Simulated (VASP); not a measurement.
# ZnSnN2 (P4/mmm) in VASP: single point with PBEsol

Aim: the single point of ZnSnN2 with PBEsol.

Everything below comes from runs of VASP 6.6.1. Logs are shortened: lines on timing, memory, paths and dates and some standing lists are left out, and cuts for length are marked.

## (1) The cell of the first run

Symmetry: P4/mmm, No. 123, tetragonal system. The conventional cell has a = 3.207 Å, b = 3.207 Å, c = 4.314 Å, α = 90.00°, β = 90.00°, γ = 90.00°. Zn (site symmetry 4/mmm) has 6 N at 2.16 to 2.27 Å within 2.9 Å. N (site symmetry 4/mmm) has 2 Zn at 2.16 Å and 4 Sn at 2.27 Å within 2.9 Å. N (site symmetry 4/mmm) has 2 Sn at 2.16 Å and 4 Zn at 2.27 Å within 2.9 Å. Sn (site symmetry 4/mmm) has 6 N at 2.16 to 2.27 Å within 2.9 Å.

## (2) Single point, PBEsol

File INCAR:

```
PREC = Accurate
ENCUT = 600
EDIFF = 1E-6
ISMEAR = 0
SIGMA = 0.05
LREAL = F
LASPH = T
NELM = 120
ALGO = Normal
ISIF = 2
LWAVE = F
LCHARG = F
GGA = PS
NBANDS = 26
GGA_COMPAT = F
```

File KPOINTS:

```
Automatic mesh
0
Gamma
  6 6 4
```

File POSCAR:

```
ZnSnN2
1.0
    3.2065606148      0.0000000000      0.0000000000
    0.0000000000      3.2065606148      0.0000000000
    0.0000000000      0.0000000000      4.3142270821
Zn N Sn
1 2 1
Direct
    0.0000000000      0.0000000000      0.0000000000
    0.0000000000      0.0000000000      0.5000000000
    0.5000000000      0.5000000000      0.0000000000
    0.5000000000      0.5000000000      0.5000000000
```

Potentials or basis: VASP PAW PBE potentials, release 64 (Zn, N, Sn_d).

Command:

```sh
$ cat potpaw_PBE.64/Zn/POTCAR potpaw_PBE.64/N/POTCAR potpaw_PBE.64/Sn_d/POTCAR > POTCAR
$ mpirun -np 1 vasp_std > vasp.out
```

OUTCAR:

```text
PREC = Accurate
   ENCUT = 600
   EDIFF = 1E-6
   ISMEAR = 0
   LREAL = F
   LASPH = T
   NELM = 120
   ISIF = 2
   GGA = PS

 ion  position               nearest neighbor table
   1  0.000  0.000  0.000-   2 2.16   2 2.16   3 2.27   3 2.27   3 2.27   3 2.27   4 3.13   4 3.13
                             4 3.13   4 3.13   4 3.13   4 3.13   4 3.13   4 3.13
   2  0.000  0.000  0.500-   1 2.16   1 2.16   4 2.27   4 2.27   4 2.27   4 2.27
   3  0.500  0.500  0.000-   4 2.16   4 2.16   1 2.27   1 2.27   1 2.27   1 2.27
   4  0.500  0.500  0.500-   3 2.16   3 2.16   2 2.27   2 2.27   2 2.27   2 2.27   1 3.13   1 3.13
                             1 3.13   1 3.13   1 3.13   1 3.13   1 3.13   1 3.13

  LATTYP: Found a simple tetragonal cell.
 ALAT       =     3.2065606148
 C/A-ratio  =     1.3454375577

  Lattice vectors:

 A1 = (   3.2065606148,   0.0000000000,   0.0000000000)
 A2 = (   0.0000000000,   3.2065606148,   0.0000000000)
 A3 = (   0.0000000000,   0.0000000000,   4.3142270821)

Analysis of symmetry for initial positions (statically):
=====================================================================
 Subroutine PRICEL returns:
 Original cell was already a primitive cell.

 Routine SETGRP: Setting up the symmetry group for a
 simple tetragonal supercell.

 Subroutine GETGRP returns: Found 16 space group operations
 (whereof 16 operations were pure point group operations)
 out of a pool of 16 trial point group operations.

The static configuration has the point symmetry D_4h.

Analysis of symmetry for dynamics (positions and initial velocities):
=====================================================================
 Subroutine PRICEL returns:
 Original cell was already a primitive cell.

 Routine SETGRP: Setting up the symmetry group for a
 simple tetragonal supercell.

 Subroutine GETGRP returns: Found 16 space group operations
 (whereof 16 operations were pure point group operations)
 out of a pool of 16 trial point group operations.

The dynamic configuration has the point symmetry D_4h.

 Subroutine INISYM returns: Found 16 space group operations
 (whereof 16 operations are pure point group operations),
 and found     1 'primitive' translations

----------------------------------------------------------------------------------------

                                     Primitive cell

  volume of cell :      44.3590

  direct lattice vectors                    reciprocal lattice vectors
     3.206560615  0.000000000  0.000000000     0.311860626  0.000000000  0.000000000
     0.000000000  3.206560615  0.000000000     0.000000000  0.311860626  0.000000000
     0.000000000  0.000000000  4.314227082     0.000000000  0.000000000  0.231791230

  length of vectors
     3.206560615  3.206560615  4.314227082     0.311860626  0.311860626  0.231791230

  position of ions in fractional coordinates (direct lattice)
     0.000000000  0.000000000  0.000000000
     0.000000000  0.000000000  0.500000000
     0.500000000  0.500000000  0.000000000
     0.500000000  0.500000000  0.500000000

  ion indices of the primitive-cell ions
   primitive index   ion index
                 1           1
                 2           2
                 3           3
                 4           4

----------------------------------------------------------------------------------------

 KPOINTS: Automatic mesh

Automatic generation of k-mesh.
 Grid dimensions read from file:
 generate k-points for:    6    6    4

 Generating k-lattice:

  Cartesian coordinates                     Fractional coordinates (reciprocal lattice)
     0.051976771  0.000000000  0.000000000     0.166666667  0.000000000  0.000000000
     0.000000000  0.051976771  0.000000000     0.000000000  0.166666667  0.000000000
     0.000000000  0.000000000  0.057947807     0.000000000  0.000000000  0.250000000

  Length of vectors
     0.051976771  0.051976771  0.057947807

  Shift w.r.t. Gamma in fractional coordinates (k-lattice)
     0.000000000  0.000000000  0.000000000

 Subroutine IBZKPT returns following result:
 ===========================================

 Found     30 irreducible k-points:

 Following reciprocal coordinates:
            Coordinates               Weight
  0.000000  0.000000  0.000000      1.000000
  0.166667  0.000000  0.000000      4.000000
  0.333333  0.000000  0.000000      4.000000
  0.500000  0.000000  0.000000      2.000000
  0.166667  0.166667  0.000000      4.000000
  0.333333  0.166667  0.000000      8.000000
[... 16 lines left out ...]
  0.333333  0.000000  0.500000      4.000000
  0.500000  0.000000  0.500000      2.000000
 [... further k-points ...]
   k-points           NKPTS =     30   k-points in BZ     NKDIM =     30   number of bands    NBANDS=     26
   number of dos      NEDOS =    301   number of ions     NIONS =      4
   total plane-waves  NPLWV =  28224
   dimension x,y,z NGX =    28 NGY =   28 NGZ =   36
   dimension x,y,z NGXF=    56 NGYF=   56 NGZF=   72
   ions per type =               1   2   1
   NGX,Y,Z   is equivalent  to a cutoff of  14.52, 14.52, 13.87 a.u.
   NGXF,Y,Z  is equivalent  to a cutoff of  29.03, 29.03, 27.74 a.u.
 SYSTEM =  unknown system
   PREC   = accura    normal or accurate (medium, high low for compatibility)
   ISTART =      0    job   : 0-new  1-cont  2-samecut
   ICHARG =      2    charge: 1-file 2-atom 10-const
   ISPIN  =      1    spin polarized calculation?
   LNONCOLLINEAR =      F non collinear calculations
   LSORBIT =      F    spin-orbit coupling
   LASPH  =      T    aspherical Exc in radial PAW
   ENCUT  =  600.0 eV  44.10 Ry    6.64 a.u.   6.40  6.40  8.62*2*pi/ulx,y,z
   NELM   =    120;   NELMIN=  2; NELMDL= -5     # of ELM steps
   EDIFF  = 0.1E-05   stopping-criterion for ELM
   LREAL  =      F    real-space projection
[... 7 lines left out ...]
   TEBEG  =    0.0;   TEEND  =   0.0 temperature during run
   PSTRESS=    0.0 pullay stress
   NELECT =      36.0000    total number of electrons
   NUPDOWN=      -1.0000    fix difference up-down
   EMIN   =  10.00;   EMAX   =-10.00  energy-range for DOS
   EFERMI =   0.00;   METHOD = LEGACY
   ISMEAR =     0;   SIGMA  =   0.05  broadening in eV -4-tet -1-fermi 0-gaus
   EFERMI_NEDOS =   21; number of points for ismear=-14 and -15
   IALGO  =     38    algorithm
   IMIX   =      4    mixing-type and parameters
     AMIX     =   0.40;   BMIX     =  1.00
     AMIX_MAG =   1.60;   BMIX_MAG =  1.00
  volume/ion in A,a.u.               =      11.09        74.84
  Fermi-wavevector in a.u.,A,eV,Ry     =   1.527033  2.885674 31.726461  2.331829
  Thomas-Fermi vector in A             =   2.634985
   LORBIT       =      0    0 simple, 1 ext, 2 COOP (PROOUT), +10 PAW based schemes
   GGA     = PS    functional components
   LHFCALC =     F    Hartree Fock is set to
   AEXX    =    0.0000 exact exchange contribution
   IVDW    =     0    specifies the selected vdW correction
   LEPSILON=     F    determine dielectric tensor
   LRPA    =     F    only Hartree local field effects (RPA)
 non-spin polarized calculation
 Gauss-broadening in eV      SIGMA  =   0.05
  energy-cutoff  :      600.00
  volume of cell :       44.36
 maximum number of plane-waves:      1513
 NGX is ok and might be reduce to    28

 number of electron      35.9999996 magnetization

 Free energy of the ion-electron system (eV)
  ---------------------------------------------------
  ext. energy  EPLUGINS =         0.00000000
  ---------------------------------------------------
  free energy    TOTEN  =       -21.99922468 eV

  energy without entropy =      -21.99666167  energy(sigma->0) =      -21.99794317

 E-fermi :   8.1680     XC(G=0): -12.6161

 val. band max:        8.1678295118   @ k =   0.3333   0.1667   0.5000
 cond. band min:       8.2813807249   @ k =   0.5000   0.0000   0.5000
 fundamental gap:      0.1135512131
 Fermi energy:         8.1679884897

 k-point     1 :       0.0000    0.0000    0.0000
  band No.  band energies     occupation
      1     -13.8415      2.00000
      2     -13.7823      2.00000
      3     -13.5145      2.00000
      4     -13.4445      2.00000
      5     -13.4445      2.00000
      6      -9.0932      2.00000
[... 18 lines left out ...]
     25      21.0170      0.00000
     26      21.4669      0.00000

 k-point     2 :       0.1667    0.0000    0.0000
  band No.  band energies     occupation
      1     -13.8126      2.00000
      2     -13.7309      2.00000
      3     -13.5515      2.00000
      4     -13.4689      2.00000
      5     -13.4422      2.00000
      6      -8.7963      2.00000
[... 18 lines left out ...]
     25      18.7350      0.00000
     26      20.6074      0.00000

 k-point     3 :       0.3333    0.0000    0.0000
  band No.  band energies     occupation
      1     -13.7788      2.00000
      2     -13.6244      2.00000
      3     -13.6054      2.00000
      4     -13.5170      2.00000
      5     -13.4374      2.00000
      6      -7.9538      2.00000
[... 18 lines left out ...]
     25      17.4247      0.00000
     26      19.5414      0.00000

 k-point     4 :       0.5000    0.0000    0.0000
  band No.  band energies     occupation
      1     -13.7644      2.00000
      2     -13.6602      2.00000
      3     -13.5409      2.00000
      4     -13.5407      2.00000
      5     -13.4351      2.00000
      6      -7.0866      2.00000
[... 18 lines left out ...]
     25      17.0843      0.00000
     26      18.7993      0.00000

 k-point     5 :       0.1667    0.1667    0.0000
  band No.  band energies     occupation
      1     -13.7713      2.00000
      2     -13.6973      2.00000
      3     -13.6003      2.00000
      4     -13.4681      2.00000
      5     -13.4635      2.00000
      6      -8.4856      2.00000
[... 18 lines left out ...]
     25      18.9485      0.00000
     26      19.9064      0.00000

 k-point     6 :       0.3333    0.1667    0.0000
  band No.  band energies     occupation
      1     -13.7374      2.00000
      2     -13.6918      2.00000
      3     -13.5845      2.00000
      4     -13.5128      2.00000
      5     -13.4597      2.00000
      6      -7.6205      2.00000
[... 427 lines left out ...]
 k-point    21 :       0.0000    0.0000    0.5000
  band No.  band energies     occupation
      1     -13.7814      2.00000
      2     -13.7632      2.00000
      3     -13.5142      2.00000
      4     -13.4525      2.00000
      5     -13.4525      2.00000
      6      -8.0984      2.00000
[... 18 lines left out ...]
     25      17.9948      0.00000
     26      17.9948      0.00000

 k-point    22 :       0.1667    0.0000    0.5000
  band No.  band energies     occupation
      1     -13.7612      2.00000
      2     -13.6988      2.00000
      3     -13.5514      2.00000
      4     -13.4795      2.00000
      5     -13.4504      2.00000
      6      -7.8653      2.00000
[... 18 lines left out ...]
     25      17.1296      0.00000
     26      19.4767      0.00000

 k-point    23 :       0.3333    0.0000    0.5000
  band No.  band energies     occupation
      1     -13.7345      2.00000
      2     -13.6244      2.00000
      3     -13.5570      2.00000
      4     -13.5323      2.00000
      5     -13.4460      2.00000
      6      -7.2592      2.00000
[... 18 lines left out ...]
     25      17.3981      0.00000
     26      17.8897      0.00000

 k-point    24 :       0.5000    0.0000    0.5000
  band No.  band energies     occupation
      1     -13.7215      2.00000
      2     -13.6604      2.00000
      3     -13.5582      2.00000
      4     -13.4862      2.00000
      5     -13.4437      2.00000
      6      -6.8280      2.00000
[... 18 lines left out ...]
     25      17.0872      0.00000
     26      17.1306      0.00000

 [... further k-points ...]

------------------------ aborting loop because EDIFF is reached ----------------------------------------

  FORCE on cell =-STRESS in cart. coord.  units (eV):
  Direction    XX          YY          ZZ          XY          YZ          ZX
  --------------------------------------------------------------------------------------
  -------------------------------------------------------------------------------------
  Total        0.0594173      0.0594173      0.1757754      0.0000000      0.0000000     -0.0000000
  in kB        2.1460595      2.1460595      6.3487272      0.0000000      0.0000000     -0.0000000
  external PRESSURE =       3.5469487 kB  Pullay stress =       0.0000000 kB

 VOLUME and BASIS-vectors are now :
 -----------------------------------------------------------------------------
  energy-cutoff  :      600.00
  volume of cell :       44.36
      direct lattice vectors                 reciprocal lattice vectors
     3.206560615  0.000000000  0.000000000     0.311860626  0.000000000  0.000000000
     0.000000000  3.206560615  0.000000000     0.000000000  0.311860626  0.000000000
     0.000000000  0.000000000  4.314227082     0.000000000  0.000000000  0.231791230

 POSITION                                       TOTAL-FORCE (eV/Angst)
 -----------------------------------------------------------------------------------
      0.00000      0.00000      0.00000         0.000000      0.000000      0.000000
      0.00000      0.00000      2.15711         0.000000      0.000000      0.000000
      1.60328      1.60328      0.00000         0.000000      0.000000      0.000000
      1.60328      1.60328      2.15711         0.000000      0.000000      0.000000
 -----------------------------------------------------------------------------------
    total drift:                                0.000000      0.000000      0.000000

  FREE ENERGIE OF THE ION-ELECTRON SYSTEM (eV)
  ---------------------------------------------------
  free  energy   TOTEN  =       -21.9992246784 eV

  energy  without entropy=      -21.9966616685  energy(sigma->0) =      -21.99794317
```

It used 66 s of CPU time on 1 thread of Intel Xeon 8481C, on a shared host.

What came out:

```
Free energy            : -21.9992 eV
Pressure               : 0.4 GPa
Band gap on the k mesh : zero (bands 18 and 19 overlap by 2.28 eV)
```

Caveat: the k points lie up to 0.36 Å⁻¹ apart, too coarse for converged energies and pressures of a metal; the PAW data sets were made with another functional, which shifts forces and pressure a little; spin-orbit coupling is left out, which moves the levels of the heavy elements.

The gap in the log of VASP goes by the Fermi energy; the results here count the filled bands.